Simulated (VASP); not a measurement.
# NbCd3 (P1) in VASP: notebook, part 2 of 2

VASP 6.6.1.

### 3 Single point, PBE (atoms moved at random and the cell strained at random)

Contents of INCAR:

```
SYSTEM = NbCd3
  PREC = Accurate
  ENCUT = 520
  EDIFF = 1E-6
  ISMEAR = 0
  SIGMA = 0.1
  LREAL = .FALSE.
  LASPH = .TRUE.
  NELM = 60
  ALGO = Fast
  ISIF = 2
  LWAVE = .FALSE.
  LCHARG = .FALSE.
  GGA = PE
  NBANDS = 32
```

Contents of KPOINTS:

```
regular mesh
0
G
  8 8 8
  0 0 0
```

Contents of POSCAR:

```
NbCd3
1.0
    4.1275770494      0.0297781177      0.0151699194
    0.0297781177      4.2166488315      0.0825767667
    0.0151699194      0.0825767667      4.2025931895
Nb Cd
1 3
Direct
   -0.0138188106      0.0402971497     -0.0160814235
    0.0222238346      0.5395228676      0.5031391358
    0.4628342000      0.0106915914      0.4784267595
    0.5358721514      0.5373569944     -0.0529967826
```

Potentials or basis: VASP PAW PBE potentials, release 64 (Nb_sv, Cd).

Started as:

```bash
> cat potpaw_PBE.64/Nb_sv/POTCAR potpaw_PBE.64/Cd/POTCAR > POTCAR
> mpirun -np 1 vasp_std > vasp.out
```

OUTCAR:

```text
SYSTEM = NbCd3
   PREC = Accurate
   ENCUT = 520
   EDIFF = 1E-6
   ISMEAR = 0
   LREAL = .FALSE.
   LASPH = .TRUE.
   NELM = 60
   ISIF = 2
   GGA = PE

 ion  position               nearest neighbor table
   1  0.986  0.040  0.984-   4 2.78   4 2.85   2 2.87   3 2.87   3 2.89   2 2.98   2 2.98   3 2.99
                             3 3.05   4 3.09   2 3.10   4 3.11
   2  0.022  0.540  0.503-   3 2.71   4 2.73   4 2.83   3 2.86   1 2.87   1 2.98   1 2.98   3 3.02
                             4 3.09   1 3.10   4 3.14   3 3.24
   3  0.463  0.011  0.478-   2 2.71   4 2.76   2 2.86   1 2.87   1 2.89   1 2.99   2 3.02   4 3.05
                             1 3.05   4 3.06   4 3.10   2 3.24
   4  0.536  0.537  0.947-   2 2.73   3 2.76   1 2.78   2 2.83   1 2.85   3 3.05   3 3.06   1 3.09
                             2 3.09   3 3.10   1 3.11   2 3.14

  LATTYP: Found a triclinic cell.
 ALAT       =     4.2034317605
 B/A-ratio  =     1.3885199090
 C/A-ratio  =     1.7340498623
 COS(alpha) =     0.0000448158
 COS(beta)  =     0.5951861073
 COS(gamma) =     0.6918348155

  Lattice vectors:

 A1 = (  -0.0151699194,  -0.0825767667,  -4.2025931895)
 A2 = (   0.0146081983,   4.1340720648,  -4.1200164228)
 A3 = (   4.0826290123,  -4.2694474805,  -4.2700000368)

[... 175 lines left out ...]
  free energy    TOTEN  =       -11.22370566 eV

  energy without entropy =      -11.21352442  energy(sigma->0) =      -11.21861504

 E-fermi :   5.5033     XC(G=0): -12.0730

 val. band max:        5.5027097535   @ k =   0.1250  -0.2500   0.3750
 cond. band min:       5.5047815197   @ k =  -0.1250  -0.3750   0.2500
 fundamental gap:      0.0020717661
 Fermi energy:         5.5032592979

 k-point     1 :       0.0000    0.0000    0.0000
  band No.  band energies     occupation
      1     -49.3348      2.00000
      2     -25.4390      2.00000
      3     -25.4080      2.00000
      4     -25.4049      2.00000
      5      -4.4571      2.00000
      6      -4.2562      2.00000
[... 829 lines left out ...]
     31      12.5669      0.00000
     32      13.1684      0.00000

 [... further k-points ...]
[... 5 lines left out ...]
  --------------------------------------------------------------------------------------
  -------------------------------------------------------------------------------------
  Total        6.8338506      6.4748107      5.5704419     -0.2745518     -1.7997824     -0.3723295
  in kB      149.7582265    141.8901622    122.0716634     -6.0165770    -39.4407539     -8.1592963
  external PRESSURE =     137.9066840 kB  Pullay stress =       0.0000000 kB

 VOLUME and BASIS-vectors are now :
 -----------------------------------------------------------------------------
  energy-cutoff  :      520.00
  volume of cell :       73.11
      direct lattice vectors                 reciprocal lattice vectors
     4.127577049  0.029778118  0.015169919     0.242288202 -0.001694572 -0.000841281
     0.029778118  4.216648831  0.082576767    -0.001694572  0.237258297 -0.004655772
     0.015169919  0.082576767  4.202593189    -0.000841281 -0.004655772  0.238042841

 POSITION                                       TOTAL-FORCE (eV/Angst)
 -----------------------------------------------------------------------------------
      4.08666      0.28053      4.15330         0.575535     -0.308764      0.244088
      0.11543      2.31719      2.15938        -0.588835     -0.402341     -1.151411
      1.91796      0.09837      2.01854         1.028125      0.984815     -0.472007
      2.24222      2.36000      4.03237        -1.014826     -0.273710      1.379331
 -----------------------------------------------------------------------------------
    total drift:                               -0.000086      0.000273      0.000336

  FREE ENERGIE OF THE ION-ELECTRON SYSTEM (eV)
  ---------------------------------------------------
  free  energy   TOTEN  =       -11.2237056646 eV

  energy  without entropy=      -11.2135244182  energy(sigma->0) =      -11.21861504
```

stdout:

```text
POSCAR found type information on POSCAR NbCd
 POSCAR found :  2 types and       4 ions
 scaLAPACK will be used
 LDA part: xc-table for (Slater+PW92), standard interpolation
 POSCAR, INCAR and KPOINTS ok, starting setup
 FFT: planning ... GRIDC
 FFT: planning ... GRID_SOFT
 FFT: planning ... GRID
 WAVECAR not read
 entering main loop
WARNING in EDDRMM: call to ZHEGV failed, returncode =   8  4      9
WARNING in EDDRMM: call to ZHEGV failed, returncode =   8  4     20
WARNING in EDDRMM: call to ZHEGV failed, returncode =   6  3     23
WARNING in EDDRMM: call to ZHEGV failed, returncode =   8  4     21
WARNING in EDDRMM: call to ZHEGV failed, returncode =   8  4     15
WARNING in EDDRMM: call to ZHEGV failed, returncode =   8  4      9
WARNING in EDDRMM: call to ZHEGV failed, returncode =   6  3     22
WARNING in EDDRMM: call to ZHEGV failed, returncode =   8  4     22
WARNING in EDDRMM: call to ZHEGV failed, returncode =   6  3     23
WARNING in EDDRMM: call to ZHEGV failed, returncode =   6  3     19
[... 26 lines left out ...]
WARNING in EDDRMM: call to ZHEGV failed, returncode =   8  4      6
WARNING in EDDRMM: call to ZHEGV failed, returncode =   6  3      6
WARNING in EDDRMM: call to ZHEGV failed, returncode =   6  3      9
WARNING in EDDRMM: call to ZHEGV failed, returncode =   6  3     11
WARNING in EDDRMM: call to ZHEGV failed, returncode =   6  3     17
WARNING in EDDRMM: call to ZHEGV failed, returncode =   6  3     27
WARNING in EDDRMM: call to ZHEGV failed, returncode =   6  3     30
WARNING in EDDRMM: call to ZHEGV failed, returncode =   6  3      7
WARNING in EDDRMM: call to ZHEGV failed, returncode =   6  3     26
WARNING in EDDRMM: call to ZHEGV failed, returncode =   6  3     28
```

Run time: 6.4 min. Hardware: 1 thread of Intel Xeon Platinum 8488C (Sapphire Rapids), shared host; peak memory 0.58 GiB.

What came out:

* Free energy: -11.2237 eV
* Pressure: 13.8 GPa
* Largest force: 1.734 eV/Å

Forces in eV/Å, atoms in the order of the input:
```
Nb   0.576 -0.309  0.244
Cd  -0.589 -0.402 -1.151
Cd   1.028  0.985 -0.472
Cd  -1.015 -0.274  1.379
```

Caveat: the cell differs from its parent crystal (atoms moved at random and the cell strained at random); forces of over 1 eV/Å act on the atoms, so gaps and moduli don't describe the material at rest.
